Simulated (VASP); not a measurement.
Set up this calculation in VASP 6.6.1, as the native input.

| Item | Value |
| --- | --- |
| Task | single point |
| Functional | PBE |
| Potentials or basis | VASP PAW PBE potentials, release 64 (Ta_pv) |
| Cutoff | 500 eV |
| k mesh | 18 × 18 × 18 |
| Occupations | gaussian, width 0.1 eV |
| Spin | no spin polarisation |
| Dipole correction | no |
| Further INCAR settings | ALGO = Normal; EDIFF = 1e-06; NBANDS = 12 |

The structure of Ta lies in POSCAR:

```
Ta
1.0
   -1.6593556953      1.6593556953      1.6593556953
    1.6593556953     -1.6593556953      1.6593556953
    1.6593556953      1.6593556953     -1.6593556953
Ta
1
Direct
    0.0000000000      0.0000000000      0.0000000000
```

These files were run (other wordings do the same):

INCAR

```
PREC = Accurate
ENCUT = 500
EDIFF = 1E-6
ISMEAR = 0
SIGMA = 0.1
LREAL = False
LASPH = True
NELM = 120
ALGO = Normal
ISIF = 2
LWAVE = False
LCHARG = False
GGA = PE
NBANDS = 12
GGA_COMPAT = False
```

KPOINTS

```
regular mesh
0
Gamma
  18 18 18
```

Potentials or basis: VASP PAW PBE potentials, release 64 (Ta_pv).

Command:

```bash
$ cat potpaw_PBE.64/Ta_pv/POTCAR > POTCAR
$ mpirun -np 1 vasp_std > vasp.out
```

Results of the run:

| Item | Value |
| --- | --- |
| Pressure | 0.1 GPa |
| Band gap on the k mesh | zero (an odd number of electrons rules out a gap without spin polarisation) |

Caveat: spin-orbit coupling is left out, which moves the levels of the heavy elements.

Wall time 42 s on 1 thread of Intel Xeon 8259CL, with other jobs on the host, peak memory 0.17 GiB.
